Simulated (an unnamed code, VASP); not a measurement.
## Two plane-wave programs on Au

The input POSCAR:

```
Au
1.0
    0.0000000000      1.9404813072      2.3285775686
    1.9404813072      0.0000000000      2.3285775686
    1.9404813072      1.9404813072      0.0000000000
Au
1
Direct
    0.0000000000      0.0000000000      0.0000000000
```

The input INCAR.step1:

```
PREC = Accurate ; ENCUT = 520
ISMEAR = 0 ; SIGMA = 0.15
LREAL = False ; LASPH = True
NELM = 60 ; NBANDS = 12
GGA = PE ; ALGO = Normal
EDIFF = 1E-4 ; LWAVE = True
LCHARG = False
```

Contents of INCAR.step2:

```
PREC = Accurate ; ENCUT = 520
EDIFF = 1E-6 ; ISMEAR = 0
SIGMA = 0.15 ; LREAL = False
LASPH = True ; NELM = 60
ALGO = Normal ; ISIF = 2
LWAVE = False ; LCHARG = False
METAGGA = R2SCAN ; LMIXTAU = True
NBANDS = 12 ; ISTART = 1
```

The input KPOINTS:

```
Automatic mesh
0
Gamma
  28 28 28
```

Input for the unnamed code:

```yaml
crystal:
  lattice:
    - [0.0, 1.9404813072, 2.3285775686]
    - [1.9404813072, 0.0, 2.3285775686]
    - [1.9404813072, 1.9404813072, 0.0]
  atoms:
    - { symbol: Au, position: [0.0, 0.0, 0.0] }
basis:
  ecutwfc: 500
kpoints:
  mp_grid: { grid: [28, 28, 28] }
hamiltonian:
  xc: r2scan
scf:
  occupations: { method: gaussian, width: 0.15 }
output:
  forces: true
  stress: true
  eigenvalues: true
```

Alike in both runs: task single point; functional r2SCAN; k mesh 28 × 28 × 28; occupations gaussian, width 0.15 eV; no spin polarisation.

|  | VASP | unnamed code |
| --- | --- | --- |
| version | VASP 6.6.1 | unnamed code |
| potentials or method | VASP PAW PBE potentials, release 64 (Au) | scalar-relativistic, plane waves, PAW |
| plane-wave cutoff (eV) | 520 | 500 |
| valence electrons in the cell | 11 | 19 |

```csv
,VASP,unnamed code,unnamed code less VASP
gap on the k mesh at the Fermi level (eV),none,none,-
pressure (GPa),2.9,2.6,-0.29
"traceless stress, the component that is largest in VASP (GPa)",-6.61,-6.47,+0.141
```

VASP's potentials were made for PBE, not for r2SCAN. A gap of «none» marks a metal or a gap that the smearing closes. VASP's potentials hold 11 valence electrons a cell and the unnamed code's 19, so a difference there can come from the potentials and not from the codes.

Spin-orbit coupling is off throughout.

Time and hardware:

- unnamed code: 38 s of wall time on 1 thread of an Arm Neoverse V2, started by `dft run input.yaml --threads 1 --pin off --max-ram 2560MiB --backend cpu --events-out ev --progress --plain --runs-dir out`.

Each time is that of a single run on a shared host, so it is rough. A time includes anything else that the run computed. The unnamed code was a development build.
